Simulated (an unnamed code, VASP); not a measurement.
SiC: VASP beside the unnamed code

File POSCAR:

```
SiC
1.0
    3.0788102666      0.0000000000      0.0000000000
   -1.5394051333      2.6663279043      0.0000000000
    0.0000000000      0.0000000000     20.1386792686
Si C
8 8
Direct
    0.3333333333      0.6666666667      0.8751930594
    0.3333333333      0.6666666667      0.6249931379
    0.0000000000      0.0000000000      0.0000980143
    0.6666666667      0.3333333333      0.7501102221
    0.6666666667      0.3333333333      0.3751930594
    0.3333333333      0.6666666667      0.2501102221
    0.0000000000      0.0000000000      0.5000980143
    0.6666666667      0.3333333333      0.1249931379
    0.3333333333      0.6666666667      0.3441190892
    0.6666666667      0.3333333333      0.2187161743
    0.6666666667      0.3333333333      0.8441190892
    0.0000000000      0.0000000000      0.5938518784
    0.3333333333      0.6666666667      0.9689204344
    0.0000000000      0.0000000000      0.0938518784
    0.3333333333      0.6666666667      0.7187161743
    0.6666666667      0.3333333333      0.4689204344
```

The input INCAR.step1:

```
  PREC = Accurate
  ENCUT = 520
  ISMEAR = 0
  SIGMA = 0.01
  LREAL = Auto
  LASPH = True
  NELM = 80
  NBANDS = 46
  GGA = PE
  ALGO = Normal
  EDIFF = 1E-4
  LWAVE = True
  LCHARG = False
```

Contents of INCAR.step2:

```
  PREC = Accurate
  ENCUT = 520
  EDIFF = 1E-6
  ISMEAR = 0
  SIGMA = 0.01
  LREAL = Auto
  LASPH = True
  NELM = 80
  ALGO = Normal
  ISIF = 2
  LWAVE = False
  LCHARG = False
  METAGGA = R2SCAN
  LMIXTAU = True
  NBANDS = 46
  ISTART = 1
```

KPOINTS

```
regular mesh
0
Gamma
  12 12 2
```

Input for the unnamed code:

```yaml
crystal:
  lattice:
    - [3.0788102666, 0.0, 0.0]
    - [-1.5394051333, 2.6663279043, 0.0]
    - [0.0, 0.0, 20.1386792686]
  atoms:
    - { symbol: Si, position: [0.3333333333, 0.6666666667, 0.8751930594] }
    - { symbol: Si, position: [0.3333333333, 0.6666666667, 0.6249931379] }
    - { symbol: Si, position: [0.0, 0.0, 9.80143e-05] }
    - { symbol: Si, position: [0.6666666667, 0.3333333333, 0.7501102221] }
    - { symbol: Si, position: [0.6666666667, 0.3333333333, 0.3751930594] }
    - { symbol: Si, position: [0.3333333333, 0.6666666667, 0.2501102221] }
    - { symbol: Si, position: [0.0, 0.0, 0.5000980143] }
    - { symbol: Si, position: [0.6666666667, 0.3333333333, 0.1249931379] }
    - { symbol: C, position: [0.3333333333, 0.6666666667, 0.3441190892] }
    - { symbol: C, position: [0.6666666667, 0.3333333333, 0.2187161743] }
    - { symbol: C, position: [0.6666666667, 0.3333333333, 0.8441190892] }
    - { symbol: C, position: [0.0, 0.0, 0.5938518784] }
    - { symbol: C, position: [0.3333333333, 0.6666666667, 0.9689204344] }
    - { symbol: C, position: [0.0, 0.0, 0.0938518784] }
    - { symbol: C, position: [0.3333333333, 0.6666666667, 0.7187161743] }
    - { symbol: C, position: [0.6666666667, 0.3333333333, 0.4689204344] }
kpoints:
  mp_grid: { grid: [12, 12, 2] }
  band_path:
    path:
      - [0.0, 0.0, 0.0]
      - [0.5, 0.0, 0.0]
      - [0.3333333333, 0.3333333333, 0.0]
      - [0.0, 0.0, 0.5]
      - [0.5, 0.0, 0.5]
      - [0.3333333333, 0.3333333333, 0.5]
      - [0.0, 0.5, 0.0]
    npoints: 1
hamiltonian:
  xc: r2scan
scf:
  occupations: { method: fixed }
  n_extra_bands: 8
output:
  forces: true
  stress: true
  eigenvalues: true
```

Alike in both runs: task single point; functional r2SCAN; k mesh 12 × 12 × 2; no spin polarisation.

|  | VASP | unnamed code |
| --- | --- | --- |
| version | VASP 6.6.1 | unnamed code |
| potentials or method | VASP PAW PBE potentials, release 64 (Si, C) | plane waves, PAW |
| plane-wave cutoff (eV) | 520 | 500 |
| occupations | gaussian, width 0.01 eV | fixed |
| valence electrons in the cell | 64 | 64 |

```tsv
	VASP	unnamed code	unnamed code less VASP
gap on the k mesh at the Fermi level (eV)	2.14	2.13	-0.011
pressure (GPa)	-0.2	0.0	+0.17
traceless stress, the component that is largest in VASP (GPa)	-0.07	-0.04	+0.027
rms of the force components (eV/Å)	0.004	0.001	-0.0029
```

VASP's potentials were made for PBE, not for r2SCAN. Atom by atom the forces differ by 0.003 eV/Å (rms over components).

Run times:

- unnamed code: 10 s of wall time on 1 NVIDIA H100 GPU, with 2 threads of an AMD EPYC 7R13 (Zen 3).

Each time is that of a single run on a host shared with other jobs, which can slow it. A run may also have computed things that aren't shown. The unnamed code was a development build.
